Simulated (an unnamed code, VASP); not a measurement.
# SiO2: VASP beside the unnamed code

Contents of INCAR:

```
PREC = Accurate
ENCUT = 600
EDIFF = 1E-6
ISMEAR = 0
SIGMA = 0.02
LREAL = False
LASPH = True
NELM = 100
ALGO = Normal
ISIF = 3
LWAVE = False
LCHARG = False
GGA = CA
IBRION = 2
NSW = 100
EDIFFG = -0.005
```

KPOINTS

```
regular mesh
0
Gamma
  6 6 4
```

File POSCAR:

```
SiO2
1.0
    4.9158000000      0.0000000000      0.0000000000
   -2.4579000000      4.2572076799      0.0000000000
    0.0000000000      0.0000000000      5.4091000000
Si O
3 6
Direct
    0.5303000000      0.0000000000      0.3333333333
    0.0000000000      0.5303000000      0.6666666667
    0.4697000000      0.4697000000      0.0000000000
    0.1462000000      0.4142000000      0.8810000000
    0.5858000000      0.7320000000      0.2143333333
    0.2680000000      0.8538000000      0.5476666667
    0.4142000000      0.1462000000      0.1190000000
    0.7320000000      0.5858000000      0.7856666667
    0.8538000000      0.2680000000      0.4523333333
```

Input for the unnamed code:

```yaml
crystal:
  lattice:
    - [4.9158, 0.0, 0.0]
    - [-2.4579, 4.2572076799, 0.0]
    - [0.0, 0.0, 5.4091]
  atoms:
    - { symbol: Si, position: [0.5303, 0.0, 0.3333333333] }
    - { symbol: Si, position: [0.0, 0.5303, 0.6666666667] }
    - { symbol: Si, position: [0.4697, 0.4697, 0.0] }
    - { symbol: O, position: [0.1462, 0.4142, 0.881] }
    - { symbol: O, position: [0.5858, 0.732, 0.2143333333] }
    - { symbol: O, position: [0.268, 0.8538, 0.5476666667] }
    - { symbol: O, position: [0.4142, 0.1462, 0.119] }
    - { symbol: O, position: [0.732, 0.5858, 0.7856666667] }
    - { symbol: O, position: [0.8538, 0.268, 0.4523333333] }
basis:
  ecutwfc: 420
kpoints:
  mp_grid: { grid: [6, 6, 4] }
hamiltonian:
  xc: lda
scf:
  occupations: { method: gaussian, width: 0.02 }
output:
  forces: true
  stress: true
  eigenvalues: true
  write_density: true
  write_potential: true
  elf: true
  volumetric_format: npy
relax:
  adjacent_minimum: "off"
  f_tol: 0.005
  max_steps: 80
  cell: { stress_tol: 0.05 }
```

Alike in both runs: task relaxation of cell and atoms; functional LDA; k mesh 6 × 6 × 4; occupations gaussian, width 0.02 eV; no spin polarisation.

|  | VASP | unnamed code |
| --- | --- | --- |
| version | VASP 6.6.1 | unnamed code |
| potentials or method | VASP PAW LDA potentials, release 64 (Si, O), cutoff 600 eV | scalar-relativistic, plane waves, PAW |
| valence electrons in the cell | 48 | 48 |

```csv
,VASP,unnamed code,unnamed code less VASP
"gap on the k mesh at the Fermi level, each at its own relaxed structure (eV)",5.83,5.82,-0.004
relaxed volume (Å³/atom),12.21,12.24,+0.027
relaxed length of the cell vector where the two differ most in proportion (Å),4.863,4.868,+0.0050
```

LDA's correlation is that of Perdew and Zunger in VASP and of Perdew and Wang (1992) in the unnamed code.

Run times:

- unnamed code: 11 s of wall time on 2 threads of an AMD EPYC 9R45 (Zen 5), started by `dft run input.yaml --threads 2 --pin off --max-ram 5120MiB --backend cpu --events-out ev --progress --plain --runs-dir out`.

Each time is that of a single run on a shared host, so it is rough. The unnamed code's time covers its whole relaxation, of 8 steps. The unnamed code was a development build.
